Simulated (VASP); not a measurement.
# Al4N3 in VASP: further runs, part 2 of 2

VASP 6.6.1. Earlier steps stand in the parts before.

### Step 3. Single point, PBE, collinear spin, ferromagnetic start

This run uses another cell than the first one, of 57.96 Å³/atom, 1.072 times its volume.

File INCAR:

```
SYSTEM = Al4N3
PREC     = Accurate       ! precision mode
ENCUT    = 520            ! plane-wave cutoff, eV
EDIFF    = 1E-6           ! SCF threshold, eV
ISMEAR   = 0              ! smearing method
SIGMA    = 0.1            ! smearing width, eV
LREAL    = .False.        ! projectors in reciprocal space
LASPH    = .True.         ! aspherical terms in the spheres
NELM     = 200            ! most SCF steps
ALGO     = Normal         ! electronic algorithm
ISIF     = 2              ! what is computed and relaxed
LWAVE    = .False.        ! write WAVECAR
LCHARG   = .False.        ! write CHGCAR
ISPIN    = 2              ! spin polarisation
MAGMOM   = 0 0 0 0 1 1 1  ! initial moments
LORBIT   = 11             ! projections on sites
LDIPOL   = .True.       
IDIPOL   = 3            
DIPOL    = 0.5 0.5 0.293
GGA      = PE             ! functional
NBANDS   = 26             ! bands
GGA_COMPAT= .False.      
NELMDL   = -8
```

File KPOINTS:

```
Automatic mesh
0
Gamma
  4 4 1
  0 0 0
```

File POSCAR:

```
Al4N3
1.0
    2.4578275870     -2.4578275870      0.0000000000
    2.4578275870      2.4578275870      0.0000000000
    0.0000000000      0.0000000000     33.5833751200
Al N
4 3
Direct
    0.7500000000      0.2500000000      0.2596709279
    0.2500000000      0.7500000000      0.2078830062
    0.2500000000      0.2500000000      0.3177073918
    0.7500000000      0.7500000000      0.3177073918
    0.7500000000      0.2500000000      0.2051342795
    0.2500000000      0.2500000000      0.3724362134
    0.7500000000      0.7500000000      0.3724362134
```

Potentials or basis: VASP PAW PBE potentials, release 64 (Al, N).

Command:

```
$ cat potpaw_PBE.64/Al/POTCAR potpaw_PBE.64/N/POTCAR > POTCAR
$ mpirun -np 1 vasp_std > vasp.out
```

OUTCAR:

```text
SYSTEM = Al4N3
   PREC = Accurate
   ENCUT = 520
   EDIFF = 1E-6
   ISMEAR = 0
   LREAL = .False.
   LASPH = .True.
   NELM = 200
   ISIF = 2
   ISPIN = 2
   LORBIT = 11
   GGA = PE
   NELMDL = -8

 ion  position               nearest neighbor table
   1  0.750  0.250  0.260-   5 1.83   4 2.61   3 2.61   4 2.61   3 2.61   2 3.01   2 3.01   2 3.01
                             2 3.01
   2  0.250  0.750  0.208-   5 2.46   5 2.46   5 2.46   5 2.46   1 3.01   1 3.01   1 3.01   1 3.01

   3  0.250  0.250  0.318-   6 1.84   4 2.46   4 2.46   4 2.46   4 2.46   1 2.61   1 2.61
   4  0.750  0.750  0.318-   7 1.84   3 2.46   3 2.46   3 2.46   3 2.46   1 2.61   1 2.61
   5  0.750  0.250  0.205-   1 1.83   2 2.46   2 2.46   2 2.46   2 2.46
   6  0.250  0.250  0.372-   3 1.84
   7  0.750  0.750  0.372-   4 1.84

  LATTYP: Found a simple tetragonal cell.
 ALAT       =     3.4758931075
 C/A-ratio  =     9.6617974377

  Lattice vectors:

 A1 = (   2.4578275870,  -2.4578275870,   0.0000000000)
 A2 = (   2.4578275870,   2.4578275870,   0.0000000000)
 A3 = (   0.0000000000,   0.0000000000,  33.5833751200)

Analysis of symmetry for initial positions (statically):
=====================================================================
 Subroutine PRICEL returns:
 Original cell was already a primitive cell.

 Routine SETGRP: Setting up the symmetry group for a
 simple tetragonal supercell.

 Subroutine GETGRP returns: Found  8 space group operations
 (whereof  2 operations were pure point group operations)
 out of a pool of 16 trial point group operations.

The static configuration has the point symmetry C_1h.
 The point group associated with its full space group is C_4v.

Analysis of symmetry for dynamics (positions and initial velocities):
=====================================================================
[... 186 lines left out ...]
      6      -6.7924      1.00000
[... 157 lines left out ...]
     24       3.4477      0.00000
     25       4.1523      0.00000
 Fermi energy:        -3.3891182632

 spin component 2

 k-point     1 :       0.0000    0.0000    0.0000
  band No.  band energies     occupation
      1     -18.1504      1.00000
      2     -18.0186      1.00000
      3     -14.4535      1.00000
      4     -12.8715      1.00000
      5      -8.7519      1.00000
      6      -6.7920      1.00000
[... 157 lines left out ...]
     24       3.4477      0.00000
     25       4.1526      0.00000
 [bands above 25 left out]

------------------------ aborting loop because EDIFF is reached ----------------------------------------

 vacuum level on the upper side and lower side of the slab       (xc-potential included)         2.195        -2.194

  FORCE on cell =-STRESS in cart. coord.  units (eV):
  Direction    XX          YY          ZZ          XY          YZ          ZX
  --------------------------------------------------------------------------------------
  -------------------------------------------------------------------------------------
  Total       -0.0580633     -0.0580633      0.0764773      0.0000000      0.0000000      0.0000000
  in kB       -0.2292740     -0.2292740      0.3019853      0.0000000      0.0000000      0.0000000
  external PRESSURE =      -0.0521876 kB  Pullay stress =       0.0000000 kB

 VOLUME and BASIS-vectors are now :
 -----------------------------------------------------------------------------
  energy-cutoff  :      520.00
  volume of cell :      405.75
      direct lattice vectors                 reciprocal lattice vectors
     2.457827587 -2.457827587  0.000000000     0.203431682 -0.203431682  0.000000000
     2.457827587  2.457827587  0.000000000     0.203431682  0.203431682  0.000000000
     0.000000000  0.000000000 33.583375120     0.000000000  0.000000000  0.029776638

 POSITION                                       TOTAL-FORCE (eV/Angst)
 -----------------------------------------------------------------------------------
      2.45783     -1.22891      8.72063         0.000000     -0.000000      0.012254
      2.45783      1.22891      6.98141        -0.000000     -0.000000     -0.004083
      1.22891      0.00000     10.66969        -0.000000     -0.000000     -0.024253
      3.68674      0.00000     10.66969        -0.000000     -0.000000     -0.024253
      2.45783     -1.22891      6.88910        -0.000000      0.000000     -0.005394
      1.22891      0.00000     12.50767         0.000000      0.000000      0.022865
      3.68674      0.00000     12.50767        -0.000000     -0.000000      0.022865
 -----------------------------------------------------------------------------------
    total drift:                                0.000000      0.000000      0.000042

  FREE ENERGIE OF THE ION-ELECTRON SYSTEM (eV)
  ---------------------------------------------------
  free  energy   TOTEN  =       -30.7877695711 eV

  energy  without entropy=      -30.7762781334  energy(sigma->0) =      -30.78202385

 vacuum level on the upper side and lower side of the slab         5.000         0.566

 total charge

# of ion       s       p       d       tot
------------------------------------------
    1        0.407   0.403   0.000   0.810
    2        0.465   0.187   0.000   0.651
    3        0.463   0.464   0.000   0.927
    4        0.463   0.464   0.000   0.927
    5        1.289   2.267   0.000   3.556
    6        1.370   1.996   0.000   3.366
    7        1.370   1.996   0.000   3.366
--------------------------------------------------
tot          5.828   7.777   0.000  13.605

 magnetization (x)

# of ion       s       p       d       tot
------------------------------------------
    1       -0.000   0.000   0.000   0.000
    2       -0.000  -0.000   0.000  -0.000
    3       -0.000  -0.000   0.000  -0.000
    4       -0.000  -0.000   0.000  -0.000
    5       -0.000  -0.000   0.000  -0.000
    6        0.000   0.004   0.000   0.004
    7        0.000   0.004   0.000   0.004
--------------------------------------------------
tot          0.000   0.007   0.000   0.008
```

OSZICAR:

```text
N       E                     dE             d eps       ncg     rms          rms(c)
DAV:   1     0.181128321376E+03    0.18113E+03   -0.85569E+03   624   0.733E+02
DAV:   2     0.133924454990E+01   -0.17979E+03   -0.16815E+03   944   0.159E+02
[... 35 lines left out ...]
DAV:  38    -0.307877026056E+02   -0.26251E-04   -0.33971E-06   680   0.714E-03    0.221E-03
DAV:  39    -0.307877349154E+02   -0.32310E-04   -0.68791E-06   728   0.914E-03    0.158E-03
DAV:  40    -0.307877544044E+02   -0.19489E-04   -0.60285E-06   734   0.839E-03    0.135E-03
DAV:  41    -0.307877627098E+02   -0.83054E-05   -0.30126E-06   634   0.635E-03    0.105E-03
DAV:  42    -0.307877687349E+02   -0.60251E-05   -0.38690E-06   722   0.689E-03    0.932E-04
DAV:  43    -0.307877695711E+02   -0.83618E-06   -0.10660E-06   566   0.396E-03
   1 F= -.30787770E+02 E0= -.30782024E+02  d E =-.114914E-01  mag=     0.0093
```

stdout:

```text
POSCAR found type information on POSCAR AlN
 POSCAR found :  2 types and       7 ions
 scaLAPACK will be used
 LDA part: xc-table for (Slater+PW92), standard interpolation
 POSCAR, INCAR and KPOINTS ok, starting setup
 FFT: planning ... GRIDC
 FFT: planning ... GRID_SOFT
 FFT: planning ... GRID
 WAVECAR not read
 entering main loop
```

Run time: 8.9 min. Hardware: 1 thread of Intel Xeon 6975P-C (Granite Rapids), shared host; peak memory 0.62 GiB.

Results:

```yaml
Free_energy: -30.7878 eV
Largest_force: 0.024 eV/Å
Net_moment: 0.01 μB per cell
Valence_electrons_inside_the_program's_atomic_spheres: Al 0.81, 0.65, 0.93; N 3.56, 3.37
```

Forces in eV/Å, atoms in the order of the input:
```
Al   0.000  0.000  0.012
Al   0.000  0.000 -0.004
Al   0.000  0.000 -0.024
Al   0.000  0.000 -0.024
N    0.000  0.000 -0.005
N    0.000  0.000  0.023
N    0.000  0.000  0.023
```

Levels at points of the mesh, in eV from the Fermi level:
Spin up:
| k point | band 10 | band 11 | band 12 | band 13 | band 14 | band 15 | band 16 | band 17 |
| --- | --- | --- | --- | --- | --- | --- | --- | --- |
| (0.00, 0.00, 0.00) | -2.51 | -2.50 | -0.39 | 0.61 | 1.15 | 1.15 | 1.90 | 1.90 |
| (0.50, 0.00, 0.00) | -1.90 | -1.07 | -0.99 | -0.66 | -0.64 | 0.47 | 0.89 | 2.20 |
| (0.50, 0.50, 0.00) | -3.52 | -2.68 | -2.60 | -1.47 | -1.23 | -1.23 | 2.27 | 2.50 |
Spin down:
```tsv
k point	band 10	band 11	band 12	band 13	band 14	band 15	band 16	band 17
(0.00, 0.00, 0.00)	-2.51	-2.50	-0.38	0.61	1.15	1.15	1.91	1.91
(0.50, 0.00, 0.00)	-1.89	-1.07	-0.98	-0.65	-0.63	0.47	0.89	2.20
(0.50, 0.50, 0.00)	-3.52	-2.68	-2.60	-1.47	-1.23	-1.23	2.27	2.51
```

Caveat: the k points lie up to 0.45 Å⁻¹ apart.

### Step 4. Single point, PBE, collinear spin, ferromagnetic start

This run uses another cell than the first one, of 68.47 Å³/atom, 1.266 times its volume.

File INCAR:

```
ALGO = Normal
DIPOL = 0.5 0.5 0.518
EDIFF = 1E-6
ENCUT = 520
GGA = PE
GGA_COMPAT = F
IDIPOL = 3
ISIF = 2
ISMEAR = 0
ISPIN = 2
LASPH = T
LCHARG = T
LDIPOL = T
LELF = T
LORBIT = 11
LREAL = F
LVACPOTAV = T
LVHAR = T
LWAVE = F
MAGMOM = 0 0 0 0 1 1 1
NBANDS = 26
NELM = 200
NELMDL = -8
PREC = Accurate
SIGMA = 0.1
```

File KPOINTS:

```
k-points
0
Gamma
  4 4 1
```

File POSCAR:

```
Al4N3
1.0
    3.5515652600     -3.5515652600      0.0000000000
    3.5515652600      3.5515652600      0.0000000000
    0.0000000000      0.0000000000     19.0000000000
Al N
4 3
Direct
    0.7500000000      0.2500000000      0.4680064600
    0.2500000000      0.7500000000      0.4680064600
    0.2500000000      0.2500000000      0.5319935400
    0.7500000000      0.7500000000      0.5319935400
    0.7500000000      0.2500000000      0.3712713800
    0.2500000000      0.2500000000      0.6287286200
    0.7500000000      0.7500000000      0.6287286200
```

Command:

```
$ cat potpaw_PBE.64/Al/POTCAR potpaw_PBE.64/N/POTCAR > POTCAR
$ mpirun -np 1 vasp_std > vasp.out
```

Run time: 6.9 min. Hardware: 1 thread of Intel Xeon 6975P-C (Granite Rapids), shared host; peak memory 0.74 GiB.

Results (log left out):

```yaml
Free_energy: -26.8975 eV
Largest_force: 0.331 eV/Å
Band_gap_on_the_k_mesh: zero (filled and empty bands overlap)
Net_moment: 5.01 μB per cell
Site_moments: Al -0.01, -0.03, +0.00; N +1.09, +1.14 μB
Valence_electrons_inside_the_program's_atomic_spheres: Al 0.81, 0.75, 0.80; N 3.44, 3.42
```

Forces in eV/Å, atoms in the order of the input:
```
Al   0.000  0.000  0.146
Al   0.000  0.000 -0.052
Al   0.000  0.000 -0.104
Al   0.000  0.000 -0.104
N    0.000  0.000 -0.331
N    0.000  0.000  0.222
N    0.000  0.000  0.222
```

Levels at points of the mesh, in eV from the Fermi level:
Spin up:
| k point | band 12 | band 13 | band 14 | band 15 | band 16 | band 17 | band 18 | band 19 | band 20 | band 21 |
| --- | --- | --- | --- | --- | --- | --- | --- | --- | --- | --- |
| (0.00, 0.00, 0.00) | -1.44 | -1.44 | -1.05 | -0.94 | -0.94 | -0.47 | 0.78 | 2.77 | 2.77 | 3.96 |
| (0.50, 0.00, 0.00) | -2.01 | -1.75 | -1.48 | -0.34 | 0.00 | 0.12 | 0.17 | 1.31 | 3.20 | 4.94 |
| (0.50, 0.50, 0.00) | -1.40 | -1.40 | -1.39 | -1.38 | -1.23 | 1.37 | 3.85 | 3.85 | 4.39 | 5.21 |
Spin down:
| k point | band 8 | band 9 | band 10 | band 11 | band 12 | band 13 | band 14 | band 15 |
| --- | --- | --- | --- | --- | --- | --- | --- | --- |
| (0.00, 0.00, 0.00) | -2.07 | -1.87 | -0.36 | 0.18 | 0.24 | 0.24 | 0.74 | 1.14 |
| (0.50, 0.00, 0.00) | -1.13 | -1.01 | -0.77 | -0.61 | -0.30 | 0.29 | 0.66 | 0.79 |
| (0.50, 0.50, 0.00) | -1.15 | -0.88 | -0.88 | -0.65 | 0.53 | 0.63 | 0.63 | 1.58 |

### Step 5. Overview

| spin | cell | k mesh | gap on the mesh (eV) | moment (μB) | largest force (eV/Å) |
| --- | --- | --- | --- | --- | --- |
| off | a = 3.287, b = 3.287, c = 35.037 Å, 7 atoms | 12 × 12 × 1 | none | - | 0.02 |
| collinear, ferromagnetic start | a = 3.476, b = 3.476, c = 33.583 Å, 7 atoms | 4 × 4 × 1 | none | 0.01 | 0.02 |
| collinear, ferromagnetic start | a = 5.023, b = 5.023, c = 19.000 Å, 7 atoms | 4 × 4 × 1 | none | 5.01 | 0.33 |

Alike in all rows: task single point; level PBE; potentials or basis VASP PAW PBE potentials, release 64 (Al, N); cutoff (eV) 520; smearing gaussian 0.1 eV.

Caveats: some runs use coarse meshes.

Absolute energies hang on the potentials; compare differences alone.
